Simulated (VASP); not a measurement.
AlN, 64 atoms in the cell. The structure is cubic, space group F-43m (No. 216). Conventional cell: a = 4.378 Å, b = 4.378 Å, c = 4.378 Å, α = 90.00°, β = 90.00°, γ = 90.00°. Within 2.5 Å of Al (site symmetry -43m) lie 4 N at 1.90 Å. N (site symmetry -43m) has 4 Al at 1.90 Å within 2.5 Å. 

| Quantity | Value |
| --- | --- |
| Program | VASP 6.6.1 |
| Task | single point |
| Functional | r2SCAN |
| Potentials or basis | VASP PAW PBE potentials, release 64 (Al, N) |
| Cutoff | 520 eV |
| k mesh | 1 × 1 × 1, shifted |
| Occupations | fermi-dirac, width 0.05 eV |
| Spin | no spin polarisation |
| Dipole correction | no |
| Further INCAR settings | LREAL = Auto; ALGO = Normal; EDIFF = 1e-06; NBANDS = 166; ISYM = 0 |

Potentials or basis: VASP PAW PBE potentials, release 64 (Al, N).

Run with:

```sh
$ cat potpaw_PBE.64/Al/POTCAR potpaw_PBE.64/N/POTCAR > POTCAR
$ cp INCAR.step1 INCAR
$ mpirun -np 1 vasp_std > vasp.out
$ cp INCAR.step2 INCAR
$ mpirun -np 1 vasp_std > vasp.out
```

Hardware: 1 thread of Intel(R) Xeon(R) Platinum 8488C (Sapphire Rapids) (shared host).

Question: Estimate the wall time of this run.

Answer: It took 33 min on 1 thread of Intel(R) Xeon(R) Platinum 8488C (Sapphire Rapids), with other jobs on the host, peak memory 0.93 GiB. Counts: k points 4.
